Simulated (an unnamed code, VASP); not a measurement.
# Mn: VASP beside the unnamed code

File INCAR:

```
PREC = Accurate ; ENCUT = 500
EDIFF = 1E-6 ; ISMEAR = -1
SIGMA = 0.1 ; LREAL = False
LASPH = True ; NELM = 200
ALGO = Normal ; ISIF = 2
LWAVE = False ; LCHARG = False
ISPIN = 2 ; MAGMOM = 2.8
LORBIT = 11 ; LMAXMIX = 4
NBANDS = 16 ; GGA_COMPAT = False
```

Contents of KPOINTS:

```
Automatic mesh
0
Gamma
  10 10 10
```

File POSCAR:

```
Mn
1.0
   -1.5405000000      1.5405000000      1.5405000000
    1.5405000000     -1.5405000000      1.5405000000
    1.5405000000      1.5405000000     -1.5405000000
Mn
1
Direct
    0.0000000000      0.0000000000      0.0000000000
```

Input for the unnamed code:

```yaml
crystal:
  lattice:
    bravais: bcc
    a: 3.081
  space_group: 229
  atoms:
    - { symbol: Mn, position: [0.0, 0.0, 0.0] }
  reduce_to_primitive: true
basis:
  ecutwfc: 510.0
kpoints:
  mp_grid:
    grid: [10, 10, 10]
hamiltonian:
  xc: lda
  pseudopotentials:
    kind: paw
magnetization:
  spin_polarized: true
  per_species:
    Mn: 2.8
scf:
  occupations:
    method: fermi_dirac
    width: 0.1
output:
  stress: true
```

Alike in both runs: task single point; functional LDA; k mesh 10 × 10 × 10; occupations fermi-dirac, width 0.1 eV; collinear spin.

|  | VASP | unnamed code |
| --- | --- | --- |
| version | VASP 6.6.1 | unnamed code |
| potentials or method | VASP PAW LDA potentials, release 64 (Mn_pv), cutoff 500 eV | plane waves, PAW |
| valence electrons in the cell | 13 | 15 |

The unnamed code gave:

* net moment per atom (μB): 1.30
* size of the moment on the site where the two differ most (μB): 1.30

**Question.** What did VASP give for the same quantities?

**Answer.** net moment per atom (μB): 1.26; size of the moment on the site where the two differ most (μB): 1.25.

LDA's correlation is that of Perdew and Zunger in VASP and of Perdew and Wang (1992) in the unnamed code. Site moments also hang on the region over which each program counts them. VASP's potentials hold 13 valence electrons a cell and the unnamed code's 15, so a difference there can come from the potentials and not from the codes.
